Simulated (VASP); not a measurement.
The system is MnAl2.

```
Mn Al
1.0
     0.00000    2.92691    2.92691
     2.92691    0.00000    2.92691
     2.92691    2.92691    0.00000
Mn Al
1 2
Direct
  0.00000 0.00000 0.00000
  0.25000 0.25000 0.25000
  0.75000 0.75000 0.75000
```

```yaml
Program: VASP 6.6.1
Task: relaxation of cell and atoms
Functional: PBE
Potentials_or_basis: VASP PAW PBE potentials, release 64 (Mn_pv, Al)
Cutoff: 500 eV
k_mesh: 5 × 5 × 5
Occupations: gaussian, width 0.0215 eV
Spin: no spin polarisation
```

At the start: pressure -4.5 GPa; volume 16.72 Å³/atom.

Q: How do energy, volume and symmetry change on relaxing?

A: Over 3 steps the energy falls by 10.8 meV/atom and the volume is 15.97 Å³/atom (-4.5 %); space group Fm-3m (No. 225, to 0.1 Å) before and after.

Step by step:
| step | energy change (eV) | largest force (eV/Å) | pressure (GPa) | volume (Å³) |
| --- | --- | --- | --- | --- |
| 1 | 0.0000 | 0.0000 | -4.46 | 50.15 |
| 2 | -0.0244 | 0.0000 | 2.49 | 46.84 |
| 3 | -0.0325 | 0.0000 | 0.00 | 47.90 |

Final structure:
```xyz
3
Lattice="0.0000 2.8825 2.8825 2.8825 0.0000 2.8825 2.8825 2.8825 0.0000" Properties=species:S:1:pos:R:3 pbc="T T T"
Mn    0.0000    0.0000    0.0000
Al    1.4413    1.4413    1.4413
Al    4.3238    4.3238    4.3238
```

Caveat: the k points lie up to 0.38 Å⁻¹ apart in the final cell, too coarse for converged energies and pressures of a metal; the run has no spin polarisation.

Run time: the PBE cell relaxation behind this (3 atoms in its input) took 43 s of wall time on one MPI rank of Intel Xeon 8259CL. Command: `mpirun -np 1 vasp_std > vasp.out`. The host was shared, so the time is rough.
